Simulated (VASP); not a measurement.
A run of VASP 6.6.1:

Contents of POSCAR:

```
Si3N4
1.0
    7.5585000000      0.0000000000      0.0000000000
   -3.7792500000      6.5458530145      0.0000000000
    0.0000000000      0.0000000000      2.8855000000
Si N
6 8
Direct
    0.1726811539      0.7663856713      0.2500000000
    0.4062954826      0.1726811539      0.7500000000
    0.2336143287      0.4062954826      0.2500000000
    0.8273188461      0.2336143287      0.7500000000
    0.5937045174      0.8273188461      0.2500000000
    0.7663856713      0.5937045174      0.7500000000
    0.3294098347      0.0283722697      0.2500000000
    0.3010375650      0.3294098347      0.7500000000
    0.9716277303      0.3010375650      0.2500000000
    0.6705901653      0.9716277303      0.7500000000
    0.6989624350      0.6705901653      0.2500000000
    0.0283722697      0.6989624350      0.7500000000
    0.3333333333      0.6666666667      0.2500000000
    0.6666666667      0.3333333333      0.7500000000
```

The input INCAR.step1:

```
SYSTEM = Si3N4
ALGO = Normal ; EDIFF = 1E-4
ENCUT = 520 ; GGA = PE
ISMEAR = -1 ; LASPH = .TRUE.
LCHARG = .FALSE. ; LREAL = .FALSE.
LWAVE = .TRUE. ; NBANDS = 45
NELM = 60 ; PREC = Accurate
SIGMA = 0.02
```

File INCAR.step2:

```
SYSTEM = Si3N4
ALGO = Normal ; EDIFF = 1E-8
ENCUT = 520 ; ISIF = 2
ISMEAR = -1 ; ISTART = 1
LASPH = .TRUE. ; LCHARG = .FALSE.
LEFG = .TRUE. ; LMIXTAU = .TRUE.
LREAL = .FALSE. ; LWAVE = .FALSE.
METAGGA = R2SCAN ; NBANDS = 45
NELM = 60 ; PREC = Accurate
SIGMA = 0.02
```

Contents of KPOINTS:

```
k-points
0
G
  4 4 10
  0 0 0
```

Potentials or basis: VASP PAW PBE potentials, release 64 (Si, N).

Launch:

```bash
$ cat potpaw_PBE.64/Si/POTCAR potpaw_PBE.64/N/POTCAR > POTCAR
$ cp INCAR.step1 INCAR
$ mpirun -np 1 vasp_std > vasp.out
$ cp INCAR.step2 INCAR
$ mpirun -np 1 vasp_std > vasp.out
```

Hardware: 1 thread of Intel(R) Xeon(R) Platinum 8488C (Sapphire Rapids), with other jobs on the host.

How long does it take, and how much memory?

Wall time 14 min on 1 thread of Intel(R) Xeon(R) Platinum 8488C (Sapphire Rapids), with other jobs on the host, peak memory 0.34 GiB. Counts: k points 24.
